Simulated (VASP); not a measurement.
# Al2Cu (I4/mcm) in VASP: notebook, part 3 of 3

VASP 6.6.1.

### Step 5. Single point, PBEsol

This run uses another cell than the first one, of 13.69 Å³/atom.

Input file INCAR:

```
PREC     = Accurate       # precision mode
ENCUT    = 520            # plane-wave cutoff, eV
EDIFF    = 1E-6           # SCF threshold, eV
ISMEAR   = 0              # smearing method
SIGMA    = 0.15           # smearing width, eV
LREAL    = F              # projectors in reciprocal space
LASPH    = T              # aspherical terms in the spheres
NELM     = 100            # most SCF steps
ALGO     = Fast           # electronic algorithm
ISIF     = 2              # what is computed and relaxed
LWAVE    = F              # write WAVECAR
LCHARG   = F              # write CHGCAR
GGA      = PS             # functional
NBANDS   = 26             # bands
```

Input file KPOINTS:

```
Automatic mesh
0
Gamma
  10 10 10
```

Input file POSCAR:

```
Al2Cu
1.0
   -2.8467000000      2.8467000000      2.5345000000
    2.8467000000     -2.8467000000      2.5345000000
    2.8467000000      2.8467000000     -2.5345000000
Al Cu
4 2
Direct
    0.1593210787      0.6593210787      0.8186421574
    0.6593210787      0.8406789213      0.5000000000
    0.8406789213      0.3406789213      0.1813578426
    0.3406789213      0.1593210787      0.5000000000
    0.7500000000      0.7500000000      0.0000000000
    0.2500000000      0.2500000000      0.0000000000
```

Potentials or basis: VASP PAW PBE potentials, release 64 (Al, Cu).

Launch:

```sh
$ cat potpaw_PBE.64/Al/POTCAR potpaw_PBE.64/Cu/POTCAR > POTCAR
$ mpirun -np 1 vasp_std > vasp.out
```

OUTCAR:

```text
PREC = Accurate
   ENCUT = 520
   EDIFF = 1E-6
   ISMEAR = 0
   LREAL = F
   LASPH = T
   NELM = 100
   ISIF = 2
   GGA = PS

 ion  position               nearest neighbor table
   1  0.159  0.659  0.819-   5 2.49   6 2.49   5 2.49   6 2.49   3 2.57   3 2.93   3 2.93   4 3.03
                             2 3.03   2 3.03   4 3.03   4 3.12   2 3.12   2 3.12   4 3.12
   2  0.659  0.841  0.500-   6 2.49   5 2.49   5 2.49   6 2.49   4 2.57   4 2.93   4 2.93   1 3.03
                             3 3.03   3 3.03   1 3.03   1 3.12   3 3.12   1 3.12   3 3.12
   3  0.841  0.341  0.181-   5 2.49   6 2.49   5 2.49   6 2.49   1 2.57   1 2.93   1 2.93   4 3.03
                             2 3.03   4 3.03   2 3.03   4 3.12   2 3.12   4 3.12   2 3.12
   4  0.341  0.159  0.500-   5 2.49   6 2.49   6 2.49   5 2.49   2 2.57   2 2.93   2 2.93   3 3.03
                             1 3.03   1 3.03   3 3.03   3 3.12   1 3.12   1 3.12   3 3.12
   5  0.750  0.750  0.000-   3 2.49   1 2.49   2 2.49   2 2.49   4 2.49   4 2.49   3 2.49   1 2.49
                             6 2.53   6 2.53
   6  0.250  0.250  0.000-   3 2.49   1 2.49   4 2.49   4 2.49   2 2.49   2 2.49   1 2.49   3 2.49
                             5 2.53   5 2.53

  LATTYP: Found a body centered tetragonal cell.
 ALAT       =     5.6934000000
 C/A-ratio  =     0.8903291531

  Lattice vectors:

 A1 = (  -2.8467000000,   2.8467000000,   2.5345000000)
 A2 = (   2.8467000000,  -2.8467000000,   2.5345000000)
 A3 = (   2.8467000000,   2.8467000000,  -2.5345000000)

Analysis of symmetry for initial positions (statically):
=====================================================================
 Subroutine PRICEL returns:
 Original cell was already a primitive cell.

 Routine SETGRP: Setting up the symmetry group for a
 body centered tetragonal supercell.

 Subroutine GETGRP returns: Found 16 space group operations
 (whereof  8 operations were pure point group operations)
 out of a pool of 16 trial point group operations.

The static configuration has the point symmetry C_4h.
 The point group associated with its full space group is D_4h.

Analysis of symmetry for dynamics (positions and initial velocities):
=====================================================================
 Subroutine PRICEL returns:
 Original cell was already a primitive cell.

 Routine SETGRP: Setting up the symmetry group for a
 body centered tetragonal supercell.

 Subroutine GETGRP returns: Found 16 space group operations
 (whereof  8 operations were pure point group operations)
 out of a pool of 16 trial point group operations.

The dynamic configuration has the point symmetry C_4h.
 The point group associated with its full space group is D_4h.

 Subroutine INISYM returns: Found 16 space group operations
 (whereof  8 operations are pure point group operations),
 and found     1 'primitive' translations

----------------------------------------------------------------------------------------

                                     Primitive cell

  volume of cell :      82.1553

  direct lattice vectors                    reciprocal lattice vectors
    -2.846700000  2.846700000  2.534500000     0.000000000  0.175641971  0.197277570
     2.846700000 -2.846700000  2.534500000     0.175641971  0.000000000  0.197277570
     2.846700000  2.846700000 -2.534500000     0.175641971  0.175641971  0.000000000

  length of vectors
     4.757214734  4.757214734  4.757214734     0.264137354  0.264137354  0.248395258

[... 68 lines left out ...]
  0.400000  0.300000 -0.000000     16.000000
 [... further k-points ...]
   k-points           NKPTS =    102   k-points in BZ     NKDIM =    102   number of bands    NBANDS=     26
   number of dos      NEDOS =    301   number of ions     NIONS =      6
   total plane-waves  NPLWV =  46656
   dimension x,y,z NGX =    36 NGY =   36 NGZ =   36
   dimension x,y,z NGXF=    72 NGYF=   72 NGZF=   72
   ions per type =               4   2
   NGX,Y,Z   is equivalent  to a cutoff of  12.58, 12.58, 12.58 a.u.
   NGXF,Y,Z  is equivalent  to a cutoff of  25.16, 25.16, 25.16 a.u.
 SYSTEM =  unknown system
   PREC   = accura    normal or accurate (medium, high low for compatibility)
   ISTART =      0    job   : 0-new  1-cont  2-samecut
   ICHARG =      2    charge: 1-file 2-atom 10-const
   ISPIN  =      1    spin polarized calculation?
   LNONCOLLINEAR =      F non collinear calculations
   LSORBIT =      F    spin-orbit coupling
   LASPH  =      T    aspherical Exc in radial PAW
   ENCUT  =  520.0 eV  38.22 Ry    6.18 a.u.   8.85  8.85  8.85*2*pi/ulx,y,z
   NELM   =    100;   NELMIN=  2; NELMDL= -5     # of ELM steps
   EDIFF  = 0.1E-05   stopping-criterion for ELM
   LREAL  =      F    real-space projection
   EDIFFG = 0.1E-04   stopping-criterion for IOM
   NSW    =      0    number of steps for IOM
   IBRION =     -1    ionic relax: 0-MD 1-quasi-New 2-CG
   NFREE  =      0    steps in history (QN), initial steepest desc. (CG)
   ISIF   =      2    stress and relaxation
   ISYM   =      2    0-nonsym 1-usesym 2-fastsym
   POTIM  = 0.5000    time-step for ionic-motion
   TEBEG  =    0.0;   TEEND  =   0.0 temperature during run
   PSTRESS=    0.0 pullay stress
   NELECT =      34.0000    total number of electrons
   NUPDOWN=      -1.0000    fix difference up-down
   EMIN   =  10.00;   EMAX   =-10.00  energy-range for DOS
   EFERMI =   0.00;   METHOD = LEGACY
   ISMEAR =     0;   SIGMA  =   0.15  broadening in eV -4-tet -1-fermi 0-gaus
   EFERMI_NEDOS =   21; number of points for ismear=-14 and -15
   IALGO  =     68    algorithm
   IMIX   =      4    mixing-type and parameters
     AMIX     =   0.40;   BMIX     =  1.00
     AMIX_MAG =   1.60;   BMIX_MAG =  1.00
  volume/ion in A,a.u.               =      13.69        92.40
  Fermi-wavevector in a.u.,A,eV,Ry     =   1.219989  2.305445 20.250545  1.488373
  Thomas-Fermi vector in A             =   2.355222
   LORBIT       =      0    0 simple, 1 ext, 2 COOP (PROOUT), +10 PAW based schemes
   GGA     = PS    functional components
   LHFCALC =     F    Hartree Fock is set to
   AEXX    =    0.0000 exact exchange contribution
   IVDW    =     0    specifies the selected vdW correction
   LEPSILON=     F    determine dielectric tensor
   LRPA    =     F    only Hartree local field effects (RPA)
 non-spin polarized calculation
 RMM-DIIS sequential band-by-band and
 Gauss-broadening in eV      SIGMA  =   0.15
  energy-cutoff  :      520.00
  volume of cell :       82.16
 maximum number of plane-waves:      2246
   NGX = 17   NGY = 17   NGZ = 17

 number of electron      33.9999971 magnetization

 Free energy of the ion-electron system (eV)
  ---------------------------------------------------
  ext. energy  EPLUGINS =         0.00000000
  ---------------------------------------------------
  free energy    TOTEN  =       -25.68566188 eV

  energy without entropy =      -25.66035144  energy(sigma->0) =      -25.67300666

 E-fermi :   8.8550     XC(G=0): -11.3107

 val. band max:        8.8505929339   @ k =  -0.2000   0.2000   0.2000
 cond. band min:       8.8731481814   @ k =   0.5000   0.3000   0.1000
 fundamental gap:      0.0225552475
 Fermi energy:         8.8549645473

 k-point     1 :       0.0000    0.0000    0.0000
  band No.  band energies     occupation
      1      -2.5198      2.00000
      2       3.2505      2.00000
      3       3.2505      2.00000
      4       3.2799      2.00000
      5       3.5525      2.00000
      6       4.2749      2.00000
[... 685 lines left out ...]
     25      15.9425      0.00000
     26      16.6424      0.00000

 [... further k-points ...]

------------------------ aborting loop because EDIFF is reached ----------------------------------------

  FORCE on cell =-STRESS in cart. coord.  units (eV):
  Direction    XX          YY          ZZ          XY          YZ          ZX
  --------------------------------------------------------------------------------------
  -------------------------------------------------------------------------------------
  Total        6.0423398      6.0423398     -0.0134265      0.0000000      0.0000000      0.0000000
  in kB      117.8365557    117.8365557     -0.2618405      0.0000000      0.0000000      0.0000000
  external PRESSURE =      78.4704236 kB  Pullay stress =       0.0000000 kB

 VOLUME and BASIS-vectors are now :
 -----------------------------------------------------------------------------
  energy-cutoff  :      520.00
  volume of cell :       82.16
      direct lattice vectors                 reciprocal lattice vectors
    -2.846700000  2.846700000  2.534500000     0.000000000  0.175641971  0.197277570
     2.846700000 -2.846700000  2.534500000     0.175641971  0.000000000  0.197277570
     2.846700000  2.846700000 -2.534500000     0.175641971  0.175641971  0.000000000

 POSITION                                       TOTAL-FORCE (eV/Angst)
 -----------------------------------------------------------------------------------
      3.75378      0.90708      0.00000         0.267310      0.267310     -0.000000
      1.93962      0.90708      2.53450        -0.267310      0.267310     -0.000000
     -0.90708      1.93962      2.53450        -0.267310     -0.267310      0.000000
      0.90708      1.93962      0.00000         0.267310     -0.267310     -0.000000
      0.00000      0.00000      3.80175         0.000000     -0.000000     -0.000000
      0.00000      0.00000      1.26725         0.000000     -0.000000     -0.000000
 -----------------------------------------------------------------------------------
    total drift:                                0.000000      0.000000      0.000000

  FREE ENERGIE OF THE ION-ELECTRON SYSTEM (eV)
  ---------------------------------------------------
  free  energy   TOTEN  =       -25.6856618849 eV

  energy  without entropy=      -25.6603514374  energy(sigma->0) =      -25.67300666
```

Wall time 2.5 min (1 thread of Intel Xeon Platinum 8559C (Emerald Rapids), shared host); peak memory 0.33 GiB.

What came out:

* Free energy: -25.6857 eV
* Pressure: 7.8 GPa
* Largest force: 0.378 eV/Å
* Band gap on the k mesh: zero (bands 17 and 18 overlap by 3.62 eV)

Forces on the atoms (eV/Å):
```
Al   0.267  0.267  0.000
Al  -0.267  0.267  0.000
Al  -0.267 -0.267  0.000
Al   0.267 -0.267  0.000
Cu   0.000  0.000  0.000
Cu   0.000  0.000  0.000
```

Stress tensor (GPa, compression positive):
```
11.78  0.00  0.00
 0.00 11.78  0.00
 0.00  0.00 -0.03
```

Levels at points of the mesh, in eV from the Fermi level:
```
           k point  band 14  band 15  band 16  band 17  band 18  band 19  band 20  band 21
(0.00, 0.00, 0.00)    -2.17    -1.62    -1.62    -1.52    -1.39    -0.03     0.20     0.92
(0.50, 0.00, 0.00)    -3.19    -2.69    -2.69     0.55     0.55     3.13     3.13     5.03
(0.50, 0.50, 0.00)    -3.42    -1.70    -1.28    -1.02    -0.45     1.52     2.11     4.80
(0.50, 0.50, 0.50)    -3.74    -3.42    -2.34     2.23     2.91     2.91     3.82     4.06
```

Caveat: the stress differs along the axes, from -0 to 12 GPa; the PAW data sets were made with another functional, which shifts forces and pressure a little.

### Step 6. The runs side by side

```tsv
cell	gap on the mesh (eV)	pressure (GPa)	largest force (eV/Å)
a = 4.779 Å, angles 104.2, 104.2, 120.7°, 6 atoms	none	7.2	0.06
a = 4.755 Å, angles 105.6, 105.6, 117.6°, 6 atoms	none	8.7	0.18
a = 4.779 Å, angles 105.1, 105.1, 118.7°, 6 atoms	none	6.5	0.10
a = 4.757 Å, angles 106.5, 106.5, 115.6°, 6 atoms	none	7.8	0.38
```

Alike in all rows: task single point; level PBEsol; potentials or basis VASP PAW PBE potentials, release 64 (Al, Cu); no spin polarisation; k mesh 10 × 10 × 10; cutoff (eV) 520; smearing gaussian 0.15 eV.

Caveats: the PAW data sets were made with another functional, which shifts forces and pressure a little; the cell stands under pressure (at least some runs); the stress differs along the axes, from 3 to 12 GPa (at least some runs); the stress differs along the axes, from 2 to 9 GPa (at least some runs); the stress differs along the axes, from -0 to 12 GPa (at least some runs).

Absolute energies hang on the potentials; compare differences alone.

The gap in the log of VASP goes by the Fermi energy; the results here count the filled bands.